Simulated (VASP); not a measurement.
# H (P-1) in VASP: single point with PBE

Aim: the single point of H with PBE.

Everything below comes from runs of VASP 6.6.1. Logs are shortened: lines on timing, memory, paths and dates and some standing lists are left out, and cuts for length are marked.

## (1) The cell of the first run

The typed cell holds 1 atom: a = 2.626 Å, b = 2.625 Å, c = 0.999 Å, α = 91.70°, β = 89.40°, γ = 88.98°.

## (2) Single point, PBE

INCAR

```
  PREC = Accurate
  ENCUT = 500
  EDIFF = 1E-6
  ISMEAR = -1
  SIGMA = 0.05
  LREAL = False
  LASPH = True
  NELM = 120
  ALGO = Normal
  ISIF = 2
  LWAVE = False
  LCHARG = False
  GGA = PE
  NBANDS = 6
  GGA_COMPAT = False
```

KPOINTS

```
Automatic mesh
0
Gamma
  10 10 26
```

POSCAR

```
H
1.0
    2.6261361300      0.0233965600      0.0142213400
    0.0233965600      2.6245412300     -0.0394871800
    0.0052625800     -0.0146121400      0.9984772900
H
1
Direct
    0.0000000000      0.0000000000      0.5000000000
```

Potentials or basis: VASP PAW PBE potentials, release 64 (H).

Launch:

```sh
$ cat potpaw_PBE.64/H/POTCAR > POTCAR
$ mpirun -np 1 vasp_std > vasp.out
```

OUTCAR:

```text
PREC = Accurate
   ENCUT = 500
   EDIFF = 1E-6
   ISMEAR = -1
   LREAL = False
   LASPH = True
   NELM = 120
   ISIF = 2
   GGA = PE

 ion  position               nearest neighbor table
   1  0.000  0.000  0.500-

  LATTYP: Found a triclinic cell.
 ALAT       =     0.9985980713
 B/A-ratio  =     3.3208046990
 C/A-ratio  =     2.6286276821
 COS(alpha) =     0.0037935769
 COS(beta)  =     0.0296246898
 COS(gamma) =     0.6106218267

  Lattice vectors:

 A1 = (  -0.0052625800,   0.0146121400,  -0.9984772900)
 A2 = (  -2.6366612900,   0.0058277200,  -2.0111759200)
 A3 = (   0.0233965600,   2.6245412300,  -0.0394871800)

Analysis of symmetry for initial positions (statically):
=====================================================================
 Subroutine PRICEL returns:
 Original cell was already a primitive cell.

 Routine SETGRP: Setting up the symmetry group for a
 triclinic supercell.

 Subroutine GETGRP returns: Found  2 space group operations
 (whereof  2 operations were pure point group operations)
 out of a pool of  2 trial point group operations.

The static configuration has the point symmetry S_2 .

Analysis of symmetry for dynamics (positions and initial velocities):
=====================================================================
 Subroutine PRICEL returns:
 Original cell was already a primitive cell.

 Routine SETGRP: Setting up the symmetry group for a
 triclinic supercell.

 Subroutine GETGRP returns: Found  2 space group operations
 (whereof  2 operations were pure point group operations)
 out of a pool of  2 trial point group operations.

The dynamic configuration has the point symmetry S_2 .

 Subroutine INISYM returns: Found  2 space group operations
 (whereof  2 operations are pure point group operations),
 and found     1 'primitive' translations

----------------------------------------------------------------------------------------

                                     Primitive cell

  volume of cell :       6.8796

[... 76 lines left out ...]
 SYSTEM =  unknown system
   PREC   = accura    normal or accurate (medium, high low for compatibility)
   ISTART =      0    job   : 0-new  1-cont  2-samecut
   ICHARG =      2    charge: 1-file 2-atom 10-const
   ISPIN  =      1    spin polarized calculation?
   LNONCOLLINEAR =      F non collinear calculations
   LSORBIT =      F    spin-orbit coupling
   LASPH  =      T    aspherical Exc in radial PAW
   ENCUT  =  500.0 eV  36.75 Ry    6.06 a.u.   4.79  4.79  1.82*2*pi/ulx,y,z
   NELM   =    120;   NELMIN=  2; NELMDL= -5     # of ELM steps
   EDIFF  = 0.1E-05   stopping-criterion for ELM
   LREAL  =      F    real-space projection
   EDIFFG = 0.1E-04   stopping-criterion for IOM
   NSW    =      0    number of steps for IOM
   IBRION =     -1    ionic relax: 0-MD 1-quasi-New 2-CG
   NFREE  =      0    steps in history (QN), initial steepest desc. (CG)
   ISIF   =      2    stress and relaxation
   ISYM   =      2    0-nonsym 1-usesym 2-fastsym
   POTIM  = 0.5000    time-step for ionic-motion
   TEBEG  =    0.0;   TEEND  =   0.0 temperature during run
   PSTRESS=    0.0 pullay stress
   NELECT =       1.0000    total number of electrons
   NUPDOWN=      -1.0000    fix difference up-down
   EMIN   =  10.00;   EMAX   =-10.00  energy-range for DOS
   EFERMI =   0.00;   METHOD = LEGACY
   ISMEAR =    -1;   SIGMA  =   0.05  broadening in eV -4-tet -1-fermi 0-gaus
   EFERMI_NEDOS =   21; number of points for ismear=-14 and -15
   IALGO  =     38    algorithm
   IMIX   =      4    mixing-type and parameters
     AMIX     =   0.40;   BMIX     =  1.00
     AMIX_MAG =   1.60;   BMIX_MAG =  1.00
  volume/ion in A,a.u.               =       6.88        46.43
  Fermi-wavevector in a.u.,A,eV,Ry     =   0.860768  1.626616 10.080857  0.740922
  Thomas-Fermi vector in A             =   1.978322
   LORBIT       =      0    0 simple, 1 ext, 2 COOP (PROOUT), +10 PAW based schemes
   GGA     = PE    functional components
   LHFCALC =     F    Hartree Fock is set to
   AEXX    =    0.0000 exact exchange contribution
   IVDW    =     0    specifies the selected vdW correction
   LEPSILON=     F    determine dielectric tensor
   LRPA    =     F    only Hartree local field effects (RPA)
 non-spin polarized calculation
  energy-cutoff  :      500.00
  volume of cell :        6.88
 maximum number of plane-waves:       186
   NGX =  9   NGY =  9   NGZ =  3

 number of electron       1.0000000 magnetization

 Free energy of the ion-electron system (eV)
  ---------------------------------------------------
  ext. energy  EPLUGINS =         0.00000000
  ---------------------------------------------------
  free energy    TOTEN  =        -3.01270301 eV

  energy without entropy =       -3.01255677  energy(sigma->0) =       -3.01262989

 E-fermi :  -1.6258     XC(G=0):  -6.8574

 val. band max:       -1.6965896182   @ k =   0.5000   0.5000   0.2308
 cond. band min:      -1.5475246447   @ k =   0.0000   0.0000   0.2692
 fundamental gap:      0.1490649735
 Fermi energy:        -1.6258447924

 k-point     1 :       0.0000    0.0000    0.0000
  band No.  band energies     occupation
      1     -12.3548      2.00000
      2       8.7493      0.00000
      3      14.5195      0.00000
      4      14.6281      0.00000
      5      17.5938      0.00000
      6      35.5287      0.00000
[... 199 lines left out ...]
 k-point    24 :      -0.3000    0.2000   -0.0000
  band No.  band energies     occupation
      1     -11.0083      2.00000
      2       3.8781      0.00000
      3       8.5954      0.00000
      4      19.1482      0.00000
      5      24.0189      0.00000
      6      30.6199      0.00000

 [... further k-points ...]

------------------------ aborting loop because EDIFF is reached ----------------------------------------

  FORCE on cell =-STRESS in cart. coord.  units (eV):
  Direction    XX          YY          ZZ          XY          YZ          ZX
  --------------------------------------------------------------------------------------
  -------------------------------------------------------------------------------------
  Total        0.1096221      0.1106152     -0.2488472      0.0021282      0.0053010     -0.0018701
  in kB       25.5295508     25.7608327    -57.9532234      0.4956181      1.2345335     -0.4355260
  external PRESSURE =      -2.2209466 kB  Pullay stress =       0.0000000 kB

 VOLUME and BASIS-vectors are now :
 -----------------------------------------------------------------------------
  energy-cutoff  :      500.00
  volume of cell :        6.88
      direct lattice vectors                 reciprocal lattice vectors
     2.626136130  0.023396560  0.014221340     0.380829234 -0.003425868 -0.002057336
     0.023396560  2.624541230 -0.039487180    -0.003425868  0.381133701  0.005595729
     0.005262580 -0.014612140  0.998477290    -0.005559646  0.015121641  1.001775631

 POSITION                                       TOTAL-FORCE (eV/Angst)
 -----------------------------------------------------------------------------------
      0.00263     -0.00731      0.49924        -0.000000     -0.000000      0.000000
 -----------------------------------------------------------------------------------
    total drift:                               -0.000000      0.000000     -0.000000

  FREE ENERGIE OF THE ION-ELECTRON SYSTEM (eV)
  ---------------------------------------------------
  free  energy   TOTEN  =        -3.0127030099 eV

  energy  without entropy=       -3.0125567677  energy(sigma->0) =       -3.01262989
```

OSZICAR:

```text
N       E                     dE             d eps       ncg     rms          rms(c)
DAV:   1    -0.300787381738E+01   -0.30079E+01   -0.22809E+02 16674   0.685E+01
DAV:   2    -0.309436904921E+01   -0.86495E-01   -0.86494E-01 20796   0.559E+00
DAV:   3    -0.309440987537E+01   -0.40826E-04   -0.40826E-04 17460   0.113E-01
DAV:   4    -0.309440988560E+01   -0.10225E-07   -0.99317E-08 23022   0.165E-03
DAV:   5    -0.309440988542E+01    0.17793E-09   -0.24298E-11 16890   0.173E-05    0.174E+00
DAV:   6    -0.303937342845E+01    0.55036E-01   -0.16545E-02 17454   0.414E-01    0.103E+00
DAV:   7    -0.301151534487E+01    0.27858E-01   -0.38710E-02 18516   0.680E-01    0.973E-02
DAV:   8    -0.301268668653E+01   -0.11713E-02   -0.93303E-04 18228   0.131E-01    0.865E-03
DAV:   9    -0.301270040265E+01   -0.13716E-04   -0.12176E-05 21582   0.176E-02    0.315E-03
DAV:  10    -0.301270301061E+01   -0.26080E-05   -0.24238E-06 18384   0.839E-03    0.357E-04
DAV:  11    -0.301270300994E+01    0.66322E-09   -0.51832E-09 17004   0.437E-04
   1 F= -.30127030E+01 E0= -.30126299E+01  d E =-.146242E-03
```

It took 40 s on 1 thread of Intel Xeon Platinum 8259CL at 2.50GHz (Skylake/Cascade Lake), shared host; peak memory 0.14 GiB.

What came out:

* Free energy: -3.0127 eV
* Pressure: -0.2 GPa
* Band gap on the k mesh: zero (an odd number of electrons rules out a gap without spin polarisation)

Caveat: the stress differs along the axes, from -6 to 3 GPa; an odd number of electrons without spin polarisation forces a metal; a magnetic or distorted state may lie lower.

The gap in the log of VASP goes by the Fermi energy; the results here count the filled bands.